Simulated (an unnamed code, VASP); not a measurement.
## Al2Ru in VASP and in the unnamed code

File INCAR:

```
PREC     = Accurate       # precision mode
ENCUT    = 520            # plane-wave cutoff, eV
EDIFF    = 1E-6           # SCF threshold, eV
ISMEAR   = -1             # smearing method
SIGMA    = 0.1            # smearing width, eV
LREAL    = F              # projectors in reciprocal space
LASPH    = T              # aspherical terms in the spheres
NELM     = 60             # most SCF steps
ALGO     = Normal         # electronic algorithm
ISIF     = 2              # what is computed and relaxed
LWAVE    = F              # write WAVECAR
LCHARG   = F              # write CHGCAR
GGA      = PS             # functional
NBANDS   = 17             # bands
```

Contents of KPOINTS:

```
Automatic mesh
0
Gamma
  15 15 15
```

File POSCAR:

```
Al2Ru
1.0
   -1.5604216200      1.5604216200      4.2218055900
    1.5604216200     -1.5604216200      4.2218055900
    1.5604216200      1.5604216200     -4.2218055900
Al Ru
2 1
Direct
    0.6592021900      0.6592021900      0.0000000000
    0.3407978100      0.3488084655      0.0080106555
    0.0000000000      0.0000000000      0.0000000000
```

Input for the unnamed code:

```yaml
crystal:
  lattice:
    - [-1.56042162, 1.56042162, 4.22180559]
    - [1.56042162, -1.56042162, 4.22180559]
    - [1.56042162, 1.56042162, -4.22180559]
  atoms:
    - { symbol: Al, position: [0.65920219, 0.65920219, 0.0] }
    - { symbol: Al, position: [0.34079781, 0.3488084654791262, 0.008010655479126215] }
    - { symbol: Ru, position: [0.0, 0.0, 0.0] }
basis:
  ecutwfc: 550.0
kpoints:
  mp_grid:
    grid: [15, 15, 15]
    shift: [0.0, 0.0, 0.0]
hamiltonian:
  xc: pbesol
scf:
  occupations:
    method: fermi_dirac
output:
  forces: true
```

Alike in both runs: task single point; functional PBEsol; k mesh 15 × 15 × 15; no spin polarisation.

```csv
,VASP,unnamed code
version,VASP 6.6.1,unnamed code
potentials or method,"VASP PAW PBE potentials, release 64 (Al, Ru_pv), cutoff 520 eV","plane waves, PAW"
occupations,"fermi-dirac, width 0.1 eV",fermi-dirac
valence electrons in the cell,20,22
```

```tsv
	VASP	unnamed code	unnamed code less VASP
rms of the force components (eV/Å)	0.085	0.085	-0.0002
```

VASP's potentials were made for PBE, not for PBEsol. Atom by atom the forces differ by 0.001 eV/Å (rms over components). VASP's potentials hold 20 valence electrons a cell and the unnamed code's 22, so a difference there can come from the potentials and not from the codes.
